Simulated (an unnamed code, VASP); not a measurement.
Two plane-wave programs on Au

The input INCAR:

```
PREC = Accurate
ENCUT = 520
EDIFF = 1E-6
ISMEAR = 0
SIGMA = 0.15
LREAL = False
LASPH = True
NELM = 60
ALGO = Fast
ISIF = 2
LWAVE = False
LCHARG = False
GGA = PE
NBANDS = 42
```

KPOINTS

```
regular mesh
0
Gamma
  18 18 4
```

Contents of POSCAR:

```
Au
1.0
    2.0455000000     -2.0455000000      0.0000000000
    2.0455000000      0.0000000000     -2.0455000000
    9.8867197000      7.3296401500      7.3296401500
Au
6
Direct
    0.6319486117      0.6319486117      0.0833166667
   -0.3819680550     -0.3819680550      0.9166500000
    0.2291652783      0.2291652783      0.2499833333
    0.4235986117      0.4235986117      0.5833166667
   -0.1736180550     -0.1736180550      0.4166500000
    0.0208152783      0.0208152783      0.7499833333
```

Input for the unnamed code:

```yaml
crystal:
  lattice:
    - [2.0455, -2.0455, 0.0]
    - [2.0455, 0.0, -2.0455]
    - [9.8867197, 7.32964015, 7.32964015]
  atoms:
    - { symbol: Au, position: [0.6319486117, 0.6319486117, 0.0833166667] }
    - { symbol: Au, position: [-0.381968055, -0.381968055, 0.91665] }
    - { symbol: Au, position: [0.2291652783, 0.2291652783, 0.2499833333] }
    - { symbol: Au, position: [0.4235986117, 0.4235986117, 0.5833166667] }
    - { symbol: Au, position: [-0.173618055, -0.173618055, 0.41665] }
    - { symbol: Au, position: [0.0208152783, 0.0208152783, 0.7499833333] }
basis:
  ecutwfc: 420
kpoints:
  mp_grid: { grid: [18, 18, 4] }
hamiltonian:
  xc: pbe
scf:
  occupations: { method: gaussian, width: 0.15 }
output:
  forces: true
  stress: true
  eigenvalues: true
  write_density: true
  write_potential: true
  elf: true
  volumetric_format: npy
```

Alike in both runs: task single point; functional PBE; k mesh 18 × 18 × 4; occupations gaussian, width 0.15 eV; no spin polarisation.

|  | VASP | unnamed code |
| --- | --- | --- |
| version | VASP 6.6.1 | unnamed code |
| potentials or method | VASP PAW PBE potentials, release 64 (Au) | scalar-relativistic, plane waves, PAW |
| plane-wave cutoff (eV) | 520 | 420 |
| valence electrons in the cell | 66 | 114 |

```csv
,VASP,unnamed code,unnamed code less VASP
gap on the k mesh at the Fermi level (eV),none,none,-
pressure (GPa),11.7,12.0,+0.33
"traceless stress, the component that is largest in VASP (GPa)",5.27,5.31,+0.037
rms of the force components (eV/Å),1.160,1.167,+0.0075
```

Atom by atom the forces differ by 0.007 eV/Å (rms over components). A gap of «none» marks a metal or a gap that the smearing closes. With one functional, cell and mesh, what is left measures potentials, basis and numerics. VASP's potentials hold 66 valence electrons a cell and the unnamed code's 114, so a difference there can come from the potentials and not from the codes.

Spin-orbit coupling is off throughout.

Time and hardware:

- unnamed code: 135 s of wall time on 2 threads of an Intel Xeon at 2.5 GHz (Skylake/Cascade Lake), started by `dft run input.yaml --threads 2 --pin off --max-ram 5120MiB --backend cpu --events-out ev --progress --plain --runs-dir out`.

Each time is that of a single run on a host shared with other jobs, which can slow it. A time includes anything else that the run computed. The unnamed code was a development build. These times show the scale of the cost.
